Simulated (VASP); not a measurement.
# MnO2 (P4_2/mnm) in VASP: single point with PBE

Aim: the single point of MnO2 with PBE.

Program: VASP 6.6.1. These are calculated values, not measurements. Logs are shortened: lines on timing, memory, paths and dates and some standing lists are left out, and cuts for length are marked.

**1. The cell of the first run**

It takes space group P4_2/mnm (No. 136, tetragonal). Conventional cell: a = 4.374 Å, b = 4.374 Å, c = 2.900 Å, α = 90.00°, β = 90.00°, γ = 90.00°. Mn (site symmetry mmm) has 6 O at 1.88 to 1.89 Å within 2.5 Å. Within 2.5 Å of O (site symmetry m2m) lie 3 Mn at 1.88 to 1.89 Å and 1 O at 2.41 Å.

**2. Single point, PBE, collinear spin, ferromagnetic start**

The input, INCAR:

```
  PREC = Accurate
  ENCUT = 600
  EDIFF = 1E-6
  ISMEAR = 0
  SIGMA = 0.05
  LREAL = F
  LASPH = T
  NELM = 200
  ALGO = Normal
  ISIF = 2
  LWAVE = F
  LCHARG = F
  ISPIN = 2
  MAGMOM = 3 3 0 0 0 0
  LORBIT = 11
  LMAXMIX = 4
  GGA = PE
  NBANDS = 38
  GGA_COMPAT = F
```

The input, KPOINTS:

```
regular mesh
0
Gamma
  4 4 6
```

The input, POSCAR:

```
MnO2
1.0
    4.3742894772      0.0000000000      0.0000000000
    0.0000000000      4.3742894772      0.0000000000
    0.0000000000      0.0000000000      2.8995670392
Mn O
2 4
Direct
    0.0000000000      0.0000000000      0.0000000000
    0.5000000000      0.5000000000      0.5000000000
    0.3053076587      0.3053076587      0.0000000000
    0.1946923413      0.8053076587      0.5000000000
    0.6946923413      0.6946923413      0.0000000000
    0.8053076587      0.1946923413      0.5000000000
```

Potentials or basis: VASP PAW PBE potentials, release 64 (Mn_pv, O).

Launch:

```bash
$ cat potpaw_PBE.64/Mn_pv/POTCAR potpaw_PBE.64/O/POTCAR > POTCAR
$ mpirun -np 1 vasp_std > vasp.out
```

OUTCAR:

```text
PREC = Accurate
   ENCUT = 600
   EDIFF = 1E-6
   ISMEAR = 0
   LREAL = F
   LASPH = T
   NELM = 200
   ISIF = 2
   ISPIN = 2
   LORBIT = 11
   GGA = PE

 ion  position               nearest neighbor table
   1  0.000  0.000  0.000-   4 1.88   6 1.88   4 1.88   6 1.88   5 1.89   3 1.89
   2  0.500  0.500  0.500-   3 1.88   5 1.88   3 1.88   5 1.88   4 1.89   6 1.89
   3  0.305  0.305  0.000-   2 1.88   2 1.88   1 1.89
   4  0.195  0.805  0.500-   1 1.88   1 1.88   2 1.89
   5  0.695  0.695  0.000-   2 1.88   2 1.88   1 1.89
   6  0.805  0.195  0.500-   1 1.88   1 1.88   2 1.89

  LATTYP: Found a simple tetragonal cell.
 ALAT       =     4.3742894772
 C/A-ratio  =     0.6628658333

  Lattice vectors:

 A1 = (   4.3742894772,   0.0000000000,   0.0000000000)
 A2 = (   0.0000000000,   4.3742894772,   0.0000000000)
 A3 = (   0.0000000000,   0.0000000000,   2.8995670392)

Analysis of symmetry for initial positions (statically):
=====================================================================
 Subroutine PRICEL returns:
 Original cell was already a primitive cell.

 Routine SETGRP: Setting up the symmetry group for a
 simple tetragonal supercell.

 Subroutine GETGRP returns: Found 16 space group operations
 (whereof  8 operations were pure point group operations)
 out of a pool of 16 trial point group operations.

The static configuration has the point symmetry D_2h.
 The point group associated with its full space group is D_4h.

Analysis of symmetry for dynamics (positions and initial velocities):
=====================================================================
 Subroutine PRICEL returns:
 Original cell was already a primitive cell.

 Routine SETGRP: Setting up the symmetry group for a
 simple tetragonal supercell.

 Subroutine GETGRP returns: Found 16 space group operations
 (whereof  8 operations were pure point group operations)
 out of a pool of 16 trial point group operations.

The dynamic configuration has the point symmetry D_2h.
 The point group associated with its full space group is D_4h.

Analysis of structural, dynamic, and magnetic symmetry:
=====================================================================
 Subroutine PRICEL returns:
 Original cell was already a primitive cell.

 Routine SETGRP: Setting up the symmetry group for a
 simple tetragonal supercell.

 Subroutine GETGRP returns: Found 16 space group operations
 (whereof  8 operations were pure point group operations)
 out of a pool of 16 trial point group operations.

The overall configuration has the point symmetry D_2h.
 The point group associated with its full space group is D_4h.

 Subroutine INISYM returns: Found 16 space group operations
 (whereof  8 operations are pure point group operations),
 and found     1 'primitive' translations

----------------------------------------------------------------------------------------

                                     Primitive cell

  volume of cell :      55.4815

  direct lattice vectors                    reciprocal lattice vectors
     4.374289477  0.000000000  0.000000000     0.228608556  0.000000000  0.000000000
     0.000000000  4.374289477  0.000000000     0.000000000  0.228608556  0.000000000
     0.000000000  0.000000000  2.899567039     0.000000000  0.000000000  0.344879076

  length of vectors
     4.374289477  4.374289477  2.899567039     0.228608556  0.228608556  0.344879076

  position of ions in fractional coordinates (direct lattice)
     0.000000000  0.000000000  0.000000000
     0.500000000  0.500000000  0.500000000
     0.305307659  0.305307659  0.000000000
     0.194692341  0.805307659  0.500000000
     0.694692341  0.694692341  0.000000000
     0.805307659  0.194692341  0.500000000

  ion indices of the primitive-cell ions
   primitive index   ion index
                 1           1
                 2           2
                 3           3
                 4           4
                 5           5
[... 29 lines left out ...]
            Coordinates               Weight
  0.000000  0.000000  0.000000      1.000000
  0.250000  0.000000  0.000000      4.000000
  0.500000  0.000000  0.000000      2.000000
  0.250000  0.250000  0.000000      4.000000
  0.500000  0.250000  0.000000      4.000000
  0.500000  0.500000  0.000000      1.000000
[... 16 lines left out ...]
  0.500000  0.250000  0.500000      4.000000
  0.500000  0.500000  0.500000      1.000000
   k-points           NKPTS =     24   k-points in BZ     NKDIM =     24   number of bands    NBANDS=     38
   number of dos      NEDOS =    301   number of ions     NIONS =      6
   total plane-waves  NPLWV =  31104
   dimension x,y,z NGX =    36 NGY =   36 NGZ =   24
   dimension x,y,z NGXF=    72 NGYF=   72 NGZF=   48
   ions per type =               2   4
   NGX,Y,Z   is equivalent  to a cutoff of  13.68, 13.68, 13.76 a.u.
   NGXF,Y,Z  is equivalent  to a cutoff of  27.36, 27.36, 27.52 a.u.
 SYSTEM =  unknown system
   PREC   = accura    normal or accurate (medium, high low for compatibility)
   ISTART =      0    job   : 0-new  1-cont  2-samecut
   ICHARG =      2    charge: 1-file 2-atom 10-const
   ISPIN  =      2    spin polarized calculation?
   LNONCOLLINEAR =      F non collinear calculations
   LSORBIT =      F    spin-orbit coupling
   LASPH  =      T    aspherical Exc in radial PAW
   ENCUT  =  600.0 eV  44.10 Ry    6.64 a.u.   8.74  8.74  5.79*2*pi/ulx,y,z
   NELM   =    200;   NELMIN=  2; NELMDL= -5     # of ELM steps
   EDIFF  = 0.1E-05   stopping-criterion for ELM
   LREAL  =      F    real-space projection
   EDIFFG = 0.1E-04   stopping-criterion for IOM
   NSW    =      0    number of steps for IOM
   IBRION =     -1    ionic relax: 0-MD 1-quasi-New 2-CG
   NFREE  =      0    steps in history (QN), initial steepest desc. (CG)
   ISIF   =      2    stress and relaxation
   ISYM   =      2    0-nonsym 1-usesym 2-fastsym
   POTIM  = 0.5000    time-step for ionic-motion
   TEBEG  =    0.0;   TEEND  =   0.0 temperature during run
   PSTRESS=    0.0 pullay stress
   NELECT =      50.0000    total number of electrons
   NUPDOWN=      -1.0000    fix difference up-down
   EMIN   =  10.00;   EMAX   =-10.00  energy-range for DOS
   EFERMI =   0.00;   METHOD = LEGACY
   ISMEAR =     0;   SIGMA  =   0.05  broadening in eV -4-tet -1-fermi 0-gaus
   EFERMI_NEDOS =   21; number of points for ismear=-14 and -15
   IALGO  =     38    algorithm
   IMIX   =      4    mixing-type and parameters
     AMIX     =   0.40;   BMIX     =  1.00
     AMIX_MAG =   1.60;   BMIX_MAG =  1.00
  volume/ion in A,a.u.               =       9.25        62.40
  Fermi-wavevector in a.u.,A,eV,Ry     =   1.581304  2.988232 34.021682  2.500523
  Thomas-Fermi vector in A             =   2.681400
   LORBIT       =     11    0 simple, 1 ext, 2 COOP (PROOUT), +10 PAW based schemes
   GGA     = PE    functional components
   LHFCALC =     F    Hartree Fock is set to
   AEXX    =    0.0000 exact exchange contribution
   IVDW    =     0    specifies the selected vdW correction
   LEPSILON=     F    determine dielectric tensor
   LRPA    =     F    only Hartree local field effects (RPA)
 spin polarized calculation
 Gauss-broadening in eV      SIGMA  =   0.05
  energy-cutoff  :      600.00
  volume of cell :       55.48
 maximum number of plane-waves:      1875
 NGX is ok and might be reduce to    36

 number of electron      49.9999951 magnetization       5.9997127

 Free energy of the ion-electron system (eV)
  ---------------------------------------------------
  ext. energy  EPLUGINS =         0.00000000
  ---------------------------------------------------
  free energy    TOTEN  =       -47.67806880 eV

  energy without entropy =      -47.67745162  energy(sigma->0) =      -47.67776021

 E-fermi :   5.4494     XC(G=0): -12.0323

 val. band max:        5.4136142793   @ k =   0.2500   0.2500   0.5000
 cond. band min:       5.6010634904   @ k =   0.0000   0.0000   0.0000
 fundamental gap:      0.1874492111
 Fermi energy:         5.4494237626

 spin component 1

 k-point     1 :       0.0000    0.0000    0.0000
  band No.  band energies     occupation
      1     -45.3574      1.00000
      2     -45.3492      1.00000
      3     -45.2833      1.00000
      4     -45.2833      1.00000
      5     -45.1892      1.00000
      6     -45.1891      1.00000
[... 949 lines left out ...]
     36      18.6323      0.00000
     37      20.3255      0.00000
 Fermi energy:         5.4494237626

 spin component 2

 k-point     1 :       0.0000    0.0000    0.0000
  band No.  band energies     occupation
      1     -42.3795      1.00000
      2     -42.3693      1.00000
      3     -42.2834      1.00000
      4     -42.2834      1.00000
      5     -42.1993      1.00000
      6     -42.1993      1.00000
[... 949 lines left out ...]
     36      19.3950      0.00000
     37      20.7006      0.00000
 [bands above 37 left out]

------------------------ aborting loop because EDIFF is reached ----------------------------------------

  FORCE on cell =-STRESS in cart. coord.  units (eV):
  Direction    XX          YY          ZZ          XY          YZ          ZX
  --------------------------------------------------------------------------------------
  -------------------------------------------------------------------------------------
  Total        2.8469232      2.8469232      1.0065479      0.0000000      0.0000000      0.0000000
  in kB       82.2125545     82.2125545     29.0667729      0.0000000      0.0000000      0.0000000
  external PRESSURE =      64.4972940 kB  Pullay stress =       0.0000000 kB

 VOLUME and BASIS-vectors are now :
 -----------------------------------------------------------------------------
  energy-cutoff  :      600.00
  volume of cell :       55.48
      direct lattice vectors                 reciprocal lattice vectors
     4.374289477  0.000000000  0.000000000     0.228608556  0.000000000  0.000000000
     0.000000000  4.374289477  0.000000000     0.000000000  0.228608556  0.000000000
     0.000000000  0.000000000  2.899567039     0.000000000  0.000000000  0.344879076

 POSITION                                       TOTAL-FORCE (eV/Angst)
 -----------------------------------------------------------------------------------
      0.00000      0.00000      0.00000         0.000000      0.000000      0.000000
      2.18714      2.18714      1.44978         0.000000      0.000000      0.000000
      1.33550      1.33550      0.00000         0.002688      0.002688     -0.000000
      0.85164      3.52265      1.44978        -0.002688      0.002688     -0.000000
      3.03879      3.03879      0.00000        -0.002688     -0.002688      0.000000
      3.52265      0.85164      1.44978         0.002688     -0.002688      0.000000
 -----------------------------------------------------------------------------------
    total drift:                                0.000000      0.000000      0.000000

  FREE ENERGIE OF THE ION-ELECTRON SYSTEM (eV)
  ---------------------------------------------------
  free  energy   TOTEN  =       -47.6780687994 eV

  energy  without entropy=      -47.6774516189  energy(sigma->0) =      -47.67776021

 total charge

# of ion       s       p       d       tot
------------------------------------------
    1        0.354   6.467   4.894  11.715
    2        0.354   6.467   4.894  11.715
    3        1.566   3.469   0.000   5.034
    4        1.566   3.469   0.000   5.034
    5        1.566   3.469   0.000   5.034
    6        1.566   3.469   0.000   5.034
--------------------------------------------------
tot          6.971  26.807   9.789  43.566

 magnetization (x)

# of ion       s       p       d       tot
------------------------------------------
    1        0.018   0.030   2.660   2.708
    2        0.018   0.030   2.660   2.708
    3        0.001   0.091   0.000   0.091
    4        0.001   0.091   0.000   0.091
    5        0.001   0.091   0.000   0.091
    6        0.001   0.091   0.000   0.091
--------------------------------------------------
tot          0.039   0.421   5.321   5.781
```

Wall time 2.4 min (1 thread of Oxide Virtual Turin-like, shared host); peak memory 0.21 GiB.

What came out:

* Free energy: -47.6781 eV
* Pressure: 6.4 GPa
* Largest force: 0.004 eV/Å
* Band gap on the k mesh: zero (filled and empty bands overlap)
* Net moment: 6.00 μB per cell
* Site moments: Mn +2.71; O +0.09 μB
* Valence electrons inside the program's atomic spheres: Mn 11.71; O 5.03

Forces in eV/Å, atoms in the order of the input:
```
Mn   0.000  0.000  0.000
Mn   0.000  0.000  0.000
O    0.003  0.003  0.000
O   -0.003  0.003  0.000
O   -0.003 -0.003  0.000
O    0.003 -0.003  0.000
```

Stress tensor (GPa, compression positive):
```
8.22 0.00 0.00
0.00 8.22 0.00
0.00 0.00 2.91
```

Levels at points of the mesh, in eV from the Fermi level:
Spin up:
```tsv
k point	band 26	band 27	band 28	band 29	band 30	band 31
(0.00, 0.00, 0.00)	-1.21	-0.71	-0.14	-0.12	2.73	2.73
(0.50, 0.00, 0.00)	-1.43	-0.74	-0.74	2.30	2.30	2.48
(0.50, 0.50, 0.00)	-2.10	-0.04	-0.04	1.53	1.53	2.70
(0.00, 0.00, 0.50)	-1.07	-0.18	-0.18	1.38	1.38	1.64
(0.50, 0.00, 0.50)	-1.96	-0.06	-0.06	0.22	0.22	3.27
(0.50, 0.50, 0.50)	-1.02	-0.78	-0.78	1.67	1.67	2.02
```
Spin down:
| k point | band 18 | band 19 | band 20 | band 21 | band 22 | band 23 | band 24 | band 25 | band 26 | band 27 |
| --- | --- | --- | --- | --- | --- | --- | --- | --- | --- | --- |
| (0.00, 0.00, 0.00) | -3.55 | -1.69 | -0.92 | -0.92 | -0.30 | 0.15 | 0.48 | 0.53 | 0.53 | 0.71 |
| (0.50, 0.00, 0.00) | -3.95 | -2.95 | -2.95 | -1.18 | -1.18 | 0.84 | 0.84 | 1.15 | 1.15 | 1.85 |
| (0.50, 0.50, 0.00) | -2.80 | -2.60 | -2.60 | -1.90 | -1.90 | 0.19 | 0.19 | 0.55 | 0.55 | 2.24 |
| (0.00, 0.00, 0.50) | -4.04 | -3.13 | -3.13 | -2.35 | -2.35 | 1.03 | 1.03 | 1.45 | 1.45 | 2.15 |
| (0.50, 0.00, 0.50) | -3.83 | -2.93 | -2.93 | -1.54 | -1.54 | 0.30 | 0.30 | 1.06 | 1.06 | 1.94 |
| (0.50, 0.50, 0.50) | -4.00 | -1.86 | -1.86 | -1.41 | -1.41 | 1.08 | 1.08 | 1.12 | 1.12 | 1.58 |

Caveat: the k points lie up to 0.36 Å⁻¹ apart; semilocal functionals often make such compounds metallic where correlation or magnetic order opens a gap, which also shifts bond lengths; the run started ferromagnetic, and an antiferromagnetic order may lie lower in energy.

The gap in the log of VASP goes by the Fermi energy; the results here count the filled bands.